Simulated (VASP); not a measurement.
Wanted: the native input for a VASP 6.6.1 run.

```
Task                   : single point
Functional             : PBE
Potentials or basis    : VASP PAW PBE potentials, release 64 (Tb_3, Ga_d, O), 4f in core
Cutoff                 : 600 eV
k mesh                 : 12 × 12 × 6
Occupations            : gaussian, width 0.1 eV
Spin                   : no spin polarisation
Dipole correction      : no
Further INCAR settings : ALGO = Normal; EDIFF = 1e-06; NBANDS = 36
```

The structure of TbGa2O3 lies in POSCAR:

```
TbGa2O3
1.0
    3.9806970706      0.0000000000      0.0000000000
   -1.9903485353      3.4473847879      0.0000000000
    0.0000000000      0.0000000000      6.4392940194
Tb Ga O
1 2 3
Direct
    0.0000000000      0.0000000000      0.0000000000
    0.6666666667      0.3333333333      0.4162448923
    0.3333333333      0.6666666667      0.5837551077
    0.6666666667      0.3333333333      0.1235424818
    0.3333333333      0.6666666667      0.8764575182
    0.0000000000      0.0000000000      0.5000000000
```

The cell was generated, and may not be a known phase.

These files were run (other wordings do the same):

INCAR

```
PREC     = Accurate       # precision mode
ENCUT    = 600            # plane-wave cutoff, eV
EDIFF    = 1E-6           # SCF threshold, eV
ISMEAR   = 0              # smearing method
SIGMA    = 0.1            # smearing width, eV
LREAL    = F              # projectors in reciprocal space
LASPH    = T              # aspherical terms in the spheres
NELM     = 200            # most SCF steps
ALGO     = Normal         # electronic algorithm
ISIF     = 2              # what is computed and relaxed
LWAVE    = F              # write WAVECAR
LCHARG   = F              # write CHGCAR
GGA      = PE             # functional
NBANDS   = 36             # bands
GGA_COMPAT= F            
LMAXMIX  = 6              # l up to which the mixer works
```

KPOINTS

```
regular mesh
0
Gamma
  12 12 6
```

Potentials or basis: VASP PAW PBE potentials, release 64 (Tb_3, Ga_d, O), 4f in core.

Run with:

```console
$ cat potpaw_PBE.64/Tb_3/POTCAR potpaw_PBE.64/Ga_d/POTCAR potpaw_PBE.64/O/POTCAR > POTCAR
$ mpirun -np 1 vasp_std > vasp.out
```

It gave:

```json
{
  "Pressure": "0.1 GPa",
  "Largest force": "0.045 eV/Å",
  "Band gap on the k mesh": "zero (an odd number of electrons rules out a gap without spin polarisation)"
}
```

Caveat: spin-orbit coupling is left out, which moves the levels of the heavy elements; the 4f electrons are frozen in the core, so they carry no moment and show no levels; an odd number of electrons without spin polarisation forces a metal; a magnetic or distorted state may lie lower; the run has no spin polarisation.

Run time: 4.1 min on 1 thread of Intel(R) Xeon(R) 6975P-C (Granite Rapids), with other jobs on the host, peak memory 0.47 GiB.
